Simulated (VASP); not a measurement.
The system is KCl.

```xyz
2
Lattice="0.0000 3.1907 3.1907 3.1907 0.0000 3.1907 3.1907 3.1907 0.0000" Properties=species:S:1:pos:R:3 pbc="T T T"
K     0.0000    0.0000    0.0000
Cl    3.1907    3.1907    3.1907
```

Base run:

| Quantity | Value |
| --- | --- |
| Program | VASP 6.6.1 |
| Functional | PBE |
| Dispersion | D3(BJ) |
| Potentials or basis | VASP PAW PBE potentials, release 64 (K_sv, Cl) |
| Cutoff | 500 eV |
| k mesh | 10 × 10 × 10 |
| Occupations | gaussian, width 0.05 eV |
| Spin | no spin polarisation |

Its results: band gap on the k mesh 5.04 eV; pressure -0.9 GPa.

The run is repeated on the same cell with these changes: dispersion from D3(BJ) to none. What comes out?

Band gap on the k mesh 5.04 eV; pressure 0.0 GPa.

Dispersion adds attraction, which lowers the pressure at fixed volume and, as a term added to the energy, leaves the levels alone.

A k mesh can miss the band edges.

Wall time of the runs with 2 atoms in the input: PBE+D3(BJ) single point, 34 s on one MPI rank of Intel Xeon 8481C; PBE single point, 48 s on one MPI rank of Intel Xeon (Emerald Rapids). Each time covers all that its run computed. The hosts were shared with other jobs.
